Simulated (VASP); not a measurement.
A run of VASP 6.6.1:

INCAR

```
PREC = Accurate ; ENCUT = 400
EDIFF = 1E-6 ; ISMEAR = 0
SIGMA = 0.05 ; LREAL = False
LASPH = True ; NELM = 120
ALGO = Normal ; ISIF = 2
LWAVE = False ; LCHARG = False
LDIPOL = True ; IDIPOL = 3
DIPOL = 0.5 0.5 0.353 ; GGA = PE
IVDW = 12 ; NBANDS = 26
GGA_COMPAT = False ; NELMDL = -8
```

The input KPOINTS:

```
Automatic mesh
0
Gamma
  6 6 1
```

POSCAR

```
InAs
1.0
    4.3353547912      0.0000000000      0.0000000000
   -2.1676773956      3.7545273836      0.0000000000
    0.0000000000      0.0000000000     18.8390652132
In As
2 2
Direct
    0.3333333333      0.6666666667      0.2775432359
    0.8888888889      1.4444444445      0.4680200092
    0.6666666667      0.3333333334      0.2388653550
    1.2222222222      1.1111111111      0.4289200291
```

Potentials or basis: VASP PAW PBE potentials, release 64 (In_d, As).

Run with:

```bash
$ cat potpaw_PBE.64/In_d/POTCAR potpaw_PBE.64/As/POTCAR > POTCAR
$ mpirun -np 1 vasp_std > vasp.out
```

Hardware: 1 thread of Intel Xeon 8481C (shared host).

**Question.** Estimate the wall time of this run.

**Answer.** Wall time 120 s on 1 thread of Intel Xeon 8481C, on a shared host, peak memory 0.34 GiB. Counts: scf iterations 26, k points 13.
